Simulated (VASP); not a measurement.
Input of a VASP 6.6.1 run:

File INCAR:

```
PREC     = Accurate       # precision mode
ENCUT    = 600            # plane-wave cutoff, eV
EDIFF    = 1E-6           # SCF threshold, eV
ISMEAR   = 0              # smearing method
SIGMA    = 0.0184         # smearing width, eV
LREAL    = False          # projectors in reciprocal space
LASPH    = True           # aspherical terms in the spheres
NELM     = 120            # most SCF steps
ALGO     = Normal         # electronic algorithm
ISIF     = 2              # what is computed and relaxed
LWAVE    = False          # write WAVECAR
LCHARG   = False          # write CHGCAR
GGA      = PE             # functional
NBANDS   = 35             # bands
GGA_COMPAT= False
```

The input KPOINTS:

```
regular mesh
0
Gamma
  6 6 6
```

Contents of POSCAR:

```
SiF3
1.0
    4.9742300000      0.0000000000      0.0000000000
   -2.4871150000      4.3078100000      0.0000000000
   -2.4871150000      1.4359370000      4.2973690000
Si F
2 6
Direct
    0.0000000000      0.0000000000      0.0000000000
    0.5000000000      0.5000000000      0.5000000000
    0.1424000000      0.6425000000      0.2499000000
    0.3575000000      0.2500000000      0.2499000000
    0.7500000000      0.8576000000      0.2499000000
    0.8576000000      0.3575000000      0.7501000000
    0.6425000000      0.7500000000      0.7501000000
    0.2500000000      0.1424000000      0.7501000000
```

Potentials or basis: VASP PAW PBE potentials, release 64 (Si, F).

Launch:

```bash
$ cat potpaw_PBE.64/Si/POTCAR potpaw_PBE.64/F/POTCAR > POTCAR
$ mpirun -np 1 vasp_std > vasp.out
```

(1) Predict the largest force.

(2) What does it give for the band gap on the k mesh?

(3) Estimate the pressure.

Results:

(1) 0.222 eV/Å.

(2) zero (bands 25 and 26 overlap by 0.49 eV).

(3) 11.7 GPa.

Caveat: the cell stands under pressure.

Time and hardware: the PBE single point behind this (8 atoms in its input) took 2.4 min on one MPI rank of Intel Xeon (Emerald Rapids). The host was shared, so the time is rough.
